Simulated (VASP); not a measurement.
# CoSn3 (Pm-3m) in VASP: a series of runs

CoSn3 is run at these levels: PBEsol; tasks: single point.

Program: VASP 6.6.1. These are calculated values, not measurements. Logs are shortened: lines on timing, memory, paths and dates and some standing lists are left out, and cuts for length are marked.

## 1. The cell of the first run

Symmetry: Pm-3m, No. 221, cubic system. The conventional cell has a = 4.398 Å, b = 4.398 Å, c = 4.398 Å, α = 90.00°, β = 90.00°, γ = 90.00°. Sn (site symmetry 4/mmm) has 8 Sn at 3.11 Å and 4 Co at 3.11 Å within 4.1 Å. Co (site symmetry m-3m) has 12 Sn at 3.11 Å within 4.1 Å.

## 2. Single point, PBEsol

Input file INCAR:

```
SYSTEM = CoSn3
PREC = Accurate
ENCUT = 520
EDIFF = 1E-6
ISMEAR = 0
SIGMA = 0.1
LREAL = .False.
LASPH = .True.
NELM = 100
ALGO = Fast
ISIF = 2
LWAVE = .False.
LCHARG = .True.
GGA = PS
LELF = .True.
LVHAR = .True.
NBANDS = 34
```

Input file KPOINTS:

```
regular mesh
0
Gamma
  10 10 10
  0 0 0
```

Input file POSCAR:

```
CoSn3
1.0
    4.3976643244      0.0000000000      0.0000000000
    0.0000000000      4.3976643244      0.0000000000
    0.0000000000      0.0000000000      4.3976643244
Sn Co
3 1
Direct
    0.0000000000      0.5000000000      0.5000000000
    0.5000000000      0.0000000000      0.5000000000
    0.5000000000      0.5000000000      0.0000000000
    0.0000000000      0.0000000000      0.0000000000
```

Potentials or basis: VASP PAW PBE potentials, release 64 (Sn_d, Co).

Started as:

```sh
$ cat potpaw_PBE.64/Sn_d/POTCAR potpaw_PBE.64/Co/POTCAR > POTCAR
$ mpirun -np 1 vasp_std > vasp.out
```

OUTCAR:

```text
SYSTEM = CoSn3
   PREC = Accurate
   ENCUT = 520
   EDIFF = 1E-6
   ISMEAR = 0
   LREAL = .False.
   LASPH = .True.
   NELM = 100
   ISIF = 2
   GGA = PS

 ion  position               nearest neighbor table
   1  0.000  0.500  0.500-   2 3.11   3 3.11   4 3.11   3 3.11   4 3.11   2 3.11   4 3.11   4 3.11
                             2 3.11   3 3.11   3 3.11   2 3.11
   2  0.500  0.000  0.500-   1 3.11   3 3.11   4 3.11   3 3.11   4 3.11   1 3.11   3 3.11   3 3.11
                             1 3.11   4 3.11   4 3.11   1 3.11
   3  0.500  0.500  0.000-   1 3.11   2 3.11   4 3.11   1 3.11   2 3.11   2 3.11   4 3.11   2 3.11
                             1 3.11   4 3.11   1 3.11   4 3.11
   4  0.000  0.000  0.000-   1 3.11   2 3.11   3 3.11   1 3.11   2 3.11   1 3.11   3 3.11   1 3.11
                             2 3.11   3 3.11   2 3.11   3 3.11

  LATTYP: Found a simple cubic cell.
 ALAT       =     4.3976643244

  Lattice vectors:

 A1 = (   4.3976643244,   0.0000000000,   0.0000000000)
 A2 = (   0.0000000000,   4.3976643244,   0.0000000000)
 A3 = (   0.0000000000,   0.0000000000,   4.3976643244)

Analysis of symmetry for initial positions (statically):
=====================================================================
 Subroutine PRICEL returns:
 Original cell was already a primitive cell.

 Routine SETGRP: Setting up the symmetry group for a
 simple cubic supercell.

 Subroutine GETGRP returns: Found 48 space group operations
 (whereof 48 operations were pure point group operations)
 out of a pool of 48 trial point group operations.

The static configuration has the point symmetry O_h .

Analysis of symmetry for dynamics (positions and initial velocities):
=====================================================================
 Subroutine PRICEL returns:
 Original cell was already a primitive cell.

 Routine SETGRP: Setting up the symmetry group for a
 simple cubic supercell.

 Subroutine GETGRP returns: Found 48 space group operations
 (whereof 48 operations were pure point group operations)
 out of a pool of 48 trial point group operations.

The dynamic configuration has the point symmetry O_h .

 Subroutine INISYM returns: Found 48 space group operations
 (whereof 48 operations are pure point group operations),
 and found     1 'primitive' translations

----------------------------------------------------------------------------------------

                                     Primitive cell

  volume of cell :      85.0484

  direct lattice vectors                    reciprocal lattice vectors
     4.397664324  0.000000000  0.000000000     0.227393436  0.000000000  0.000000000
     0.000000000  4.397664324  0.000000000     0.000000000  0.227393436  0.000000000
     0.000000000  0.000000000  4.397664324     0.000000000  0.000000000  0.227393436

  length of vectors
     4.397664324  4.397664324  4.397664324     0.227393436  0.227393436  0.227393436

  position of ions in fractional coordinates (direct lattice)
     0.000000000  0.500000000  0.500000000
     0.500000000  0.000000000  0.500000000
     0.500000000  0.500000000  0.000000000
     0.000000000  0.000000000  0.000000000

  ion indices of the primitive-cell ions
   primitive index   ion index
                 1           1
                 2           2
                 3           3
                 4           4

----------------------------------------------------------------------------------------

 KPOINTS: regular mesh

Automatic generation of k-mesh.
 Grid dimensions read from file:
 generate k-points for:   10   10   10

 Generating k-lattice:

  Cartesian coordinates                     Fractional coordinates (reciprocal lattice)
     0.022739344  0.000000000  0.000000000     0.100000000  0.000000000  0.000000000
     0.000000000  0.022739344  0.000000000     0.000000000  0.100000000  0.000000000
     0.000000000  0.000000000  0.022739344     0.000000000  0.000000000  0.100000000

  Length of vectors
     0.022739344  0.022739344  0.022739344

  Shift w.r.t. Gamma in fractional coordinates (k-lattice)
     0.000000000  0.000000000  0.000000000

 Subroutine IBZKPT returns following result:
 ===========================================

 Found     56 irreducible k-points:

 Following reciprocal coordinates:
            Coordinates               Weight
  0.000000  0.000000  0.000000      1.000000
  0.100000  0.000000  0.000000      6.000000
  0.200000  0.000000  0.000000      6.000000
  0.300000  0.000000  0.000000      6.000000
  0.400000  0.000000  0.000000      6.000000
  0.500000  0.000000  0.000000      3.000000
[... 16 lines left out ...]
  0.200000  0.100000  0.100000     24.000000
  0.300000  0.100000  0.100000     24.000000
 [... further k-points ...]
   k-points           NKPTS =     56   k-points in BZ     NKDIM =     56   number of bands    NBANDS=     34
   number of dos      NEDOS =    301   number of ions     NIONS =      4
   total plane-waves  NPLWV =  46656
   dimension x,y,z NGX =    36 NGY =   36 NGZ =   36
   dimension x,y,z NGXF=    72 NGYF=   72 NGZF=   72
   ions per type =               3   1
   NGX,Y,Z   is equivalent  to a cutoff of  13.61, 13.61, 13.61 a.u.
   NGXF,Y,Z  is equivalent  to a cutoff of  27.22, 27.22, 27.22 a.u.
 SYSTEM =  CoSn3
   PREC   = accura    normal or accurate (medium, high low for compatibility)
   ISTART =      0    job   : 0-new  1-cont  2-samecut
   ICHARG =      2    charge: 1-file 2-atom 10-const
   ISPIN  =      1    spin polarized calculation?
   LNONCOLLINEAR =      F non collinear calculations
   LSORBIT =      F    spin-orbit coupling
   LASPH  =      T    aspherical Exc in radial PAW
   ENCUT  =  520.0 eV  38.22 Ry    6.18 a.u.   8.18  8.18  8.18*2*pi/ulx,y,z
   NELM   =    100;   NELMIN=  2; NELMDL= -5     # of ELM steps
   EDIFF  = 0.1E-05   stopping-criterion for ELM
   LREAL  =      F    real-space projection
[... 7 lines left out ...]
   TEBEG  =    0.0;   TEEND  =   0.0 temperature during run
   PSTRESS=    0.0 pullay stress
   NELECT =      51.0000    total number of electrons
   NUPDOWN=      -1.0000    fix difference up-down
   EMIN   =  10.00;   EMAX   =-10.00  energy-range for DOS
   EFERMI =   0.00;   METHOD = LEGACY
   ISMEAR =     0;   SIGMA  =   0.10  broadening in eV -4-tet -1-fermi 0-gaus
   EFERMI_NEDOS =   21; number of points for ismear=-14 and -15
   IALGO  =     68    algorithm
   IMIX   =      4    mixing-type and parameters
     AMIX     =   0.40;   BMIX     =  1.00
     AMIX_MAG =   1.60;   BMIX_MAG =  1.00
  volume/ion in A,a.u.               =      21.26       143.48
  Fermi-wavevector in a.u.,A,eV,Ry     =   1.380520  2.608805 25.930479  1.905836
  Thomas-Fermi vector in A             =   2.505390
   LORBIT       =      0    0 simple, 1 ext, 2 COOP (PROOUT), +10 PAW based schemes
   GGA     = PS    functional components
   LHFCALC =     F    Hartree Fock is set to
   AEXX    =    0.0000 exact exchange contribution
   IVDW    =     0    specifies the selected vdW correction
   LEPSILON=     F    determine dielectric tensor
   LRPA    =     F    only Hartree local field effects (RPA)
 non-spin polarized calculation
 RMM-DIIS sequential band-by-band and
 Gauss-broadening in eV      SIGMA  =   0.10
  energy-cutoff  :      520.00
  volume of cell :       85.05
 maximum number of plane-waves:      2320
 NGX is ok and might be reduce to    36
   NGX = 17   NGY = 17   NGZ = 17

 number of electron      50.9999991 magnetization

 Free energy of the ion-electron system (eV)
  ---------------------------------------------------
  ext. energy  EPLUGINS =         0.00000000
  ---------------------------------------------------
  free energy    TOTEN  =       -18.72612562 eV

  energy without entropy =      -18.70615269  energy(sigma->0) =      -18.71613915

 E-fermi :   9.2201     XC(G=0): -11.3173

 val. band max:        9.2038224217   @ k =   0.3000   0.3000   0.0000
 cond. band min:       9.2231423581   @ k =   0.5000   0.2000   0.1000
 fundamental gap:      0.0193199364
 Fermi energy:         9.2201334853

 k-point     1 :       0.0000    0.0000    0.0000
  band No.  band energies     occupation
      1     -12.4779      2.00000
      2     -12.4779      2.00000
      3     -12.4779      2.00000
      4     -12.4644      2.00000
      5     -12.2777      2.00000
      6     -12.2777      2.00000
[... 26 lines left out ...]
     33      13.9580      0.00000
     34      17.2185      0.00000

 k-point     2 :       0.1000    0.0000    0.0000
  band No.  band energies     occupation
      1     -12.4765      2.00000
      2     -12.4673      2.00000
      3     -12.4673      2.00000
      4     -12.4569      2.00000
      5     -12.2766      2.00000
      6     -12.2713      2.00000
[... 26 lines left out ...]
     33      13.7467      0.00000
     34      17.2056      0.00000

 k-point     3 :       0.2000    0.0000    0.0000
  band No.  band energies     occupation
      1     -12.4727      2.00000
      2     -12.4363      2.00000
      3     -12.4363      2.00000
      4     -12.4355      2.00000
      5     -12.2738      2.00000
      6     -12.2533      2.00000
[... 26 lines left out ...]
     33      13.7394      0.00000
     34      17.2975      0.00000
[... 704 lines left out ...]
 k-point    23 :       0.2000    0.1000    0.1000
  band No.  band energies     occupation
      1     -12.4577      2.00000
      2     -12.4357      2.00000
      3     -12.4263      2.00000
      4     -12.4117      2.00000
      5     -12.2639      2.00000
      6     -12.2477      2.00000
[... 26 lines left out ...]
     33      14.0575      0.00000
     34      17.4517      0.00000

 k-point    24 :       0.3000    0.1000    0.1000
  band No.  band energies     occupation
      1     -12.4513      2.00000
      2     -12.4049      2.00000
      3     -12.3833      2.00000
      4     -12.3698      2.00000
      5     -12.2616      2.00000
      6     -12.2212      2.00000
[... 26 lines left out ...]
     33      14.3426      0.00000
     34      16.3707      0.00000

 [... further k-points ...]

------------------------ aborting loop because EDIFF is reached ----------------------------------------

  FORCE on cell =-STRESS in cart. coord.  units (eV):
  Direction    XX          YY          ZZ          XY          YZ          ZX
  --------------------------------------------------------------------------------------
  -------------------------------------------------------------------------------------
  Total       -0.7067484     -0.7067484     -0.7067484      0.0000000     -0.0000000     -0.0000000
  in kB      -13.3140202    -13.3140202    -13.3140202      0.0000000     -0.0000000     -0.0000000
  external PRESSURE =     -13.3140202 kB  Pullay stress =       0.0000000 kB

 VOLUME and BASIS-vectors are now :
 -----------------------------------------------------------------------------
  energy-cutoff  :      520.00
  volume of cell :       85.05
      direct lattice vectors                 reciprocal lattice vectors
     4.397664324  0.000000000  0.000000000     0.227393436  0.000000000  0.000000000
     0.000000000  4.397664324  0.000000000     0.000000000  0.227393436  0.000000000
     0.000000000  0.000000000  4.397664324     0.000000000  0.000000000  0.227393436

 POSITION                                       TOTAL-FORCE (eV/Angst)
 -----------------------------------------------------------------------------------
      0.00000      2.19883      2.19883         0.000000      0.000000      0.000000
      2.19883      0.00000      2.19883         0.000000      0.000000      0.000000
      2.19883      2.19883      0.00000         0.000000      0.000000      0.000000
      0.00000      0.00000      0.00000         0.000000      0.000000      0.000000
 -----------------------------------------------------------------------------------
    total drift:                                0.000000      0.000000      0.000000

  FREE ENERGIE OF THE ION-ELECTRON SYSTEM (eV)
  ---------------------------------------------------
  free  energy   TOTEN  =       -18.7261256161 eV

  energy  without entropy=      -18.7061526913  energy(sigma->0) =      -18.71613915
```

It took 1.9 min on 1 thread of AMD EPYC 9R45 (Zen 5), shared host; peak memory 0.26 GiB.

What came out:

```yaml
Free_energy: -18.7261 eV
Pressure: -1.3 GPa
Band_gap_on_the_k_mesh: zero (an odd number of electrons rules out a gap without spin polarisation)
```

Levels at points of the mesh, in eV from the Fermi level:
```csv
k point,band 21,band 22,band 23,band 24,band 25,band 26,band 27,band 28,band 29,band 30
"(0.00, 0.00, 0.00)",-3.50,-0.67,-0.67,-0.67,-0.11,-0.11,0.20,3.21,3.21,3.21
"(0.50, 0.00, 0.00)",-1.74,-0.71,-0.66,-0.28,-0.28,0.25,0.25,0.44,0.73,2.13
"(0.50, 0.50, 0.00)",-1.50,-0.78,-0.56,-0.52,0.19,0.43,1.31,1.31,2.04,2.04
"(0.50, 0.50, 0.50)",-4.28,-4.28,-0.99,-0.45,-0.45,-0.17,-0.17,-0.17,7.57,7.57
```

Caveat: the PAW data sets were made with another functional, which shifts forces and pressure a little; spin-orbit coupling is left out, which moves the levels of the heavy elements; the run has no spin polarisation. Spin polarisation is off, so any magnetic state and its effect on volume and gap are missing.

## 3. Single point, PBEsol

This run uses another cell than the first one, of 22.11 Å³/atom.

Input file INCAR:

```
PREC     = Accurate       # precision mode
ENCUT    = 520            # plane-wave cutoff, eV
EDIFF    = 1E-6           # SCF threshold, eV
ISMEAR   = 0              # smearing method
SIGMA    = 0.1            # smearing width, eV
LREAL    = False          # projectors in reciprocal space
LASPH    = True           # aspherical terms in the spheres
NELM     = 60             # most SCF steps
ALGO     = Fast           # electronic algorithm
ISIF     = 2              # what is computed and relaxed
LWAVE    = False          # write WAVECAR
LCHARG   = False          # write CHGCAR
GGA      = PS             # functional
NBANDS   = 34             # bands
```

Input file KPOINTS:

```
Automatic mesh
0
Gamma
  10 10 10
```

Input file POSCAR:

```
CoSn3
1.0
    4.4555349651      0.0000000000      0.0000000000
    0.0000000000      4.4555349651      0.0000000000
    0.0000000000      0.0000000000      4.4555349651
Sn Co
3 1
Direct
    0.0000000000      0.5000000000      0.5000000000
    0.5000000000      0.0000000000      0.5000000000
    0.5000000000      0.5000000000      0.0000000000
    0.0000000000      0.0000000000      0.0000000000
```

Potentials or basis: VASP PAW PBE potentials, release 64 (Sn_d, Co).

Started as:

```sh
$ cat potpaw_PBE.64/Sn_d/POTCAR potpaw_PBE.64/Co/POTCAR > POTCAR
$ mpirun -np 1 vasp_std > vasp.out
```

Run time: 1.8 min. Hardware: 1 thread of AMD EPYC 9R45 (Zen 5), shared host; peak memory 0.27 GiB.

Results (log left out):

```yaml
Free_energy: -18.6708 eV
Pressure: -3.8 GPa
Band_gap_on_the_k_mesh: zero (an odd number of electrons rules out a gap without spin polarisation)
```

Levels at points of the mesh, in eV from the Fermi level:
```
           k point  band 22  band 23  band 24  band 25  band 26  band 27  band 28  band 29
(0.00, 0.00, 0.00)    -0.61    -0.61    -0.61    -0.13    -0.13     0.22     3.13     3.13
(0.50, 0.00, 0.00)    -0.67    -0.60    -0.22    -0.22     0.26     0.26     0.34     0.77
(0.50, 0.50, 0.00)    -0.73    -0.50    -0.47     0.22     0.34     1.23     1.23     1.98
(0.50, 0.50, 0.50)    -4.08    -0.94    -0.40    -0.40    -0.16    -0.16    -0.16     7.31
```

Caveat: the cell stands under tension; the PAW data sets were made with another functional, which shifts forces and pressure a little; spin-orbit coupling is left out, which moves the levels of the heavy elements; the run has no spin polarisation. Spin polarisation is off, so any magnetic state and its effect on volume and gap are missing.

(Part 1 of 2 ends here.)
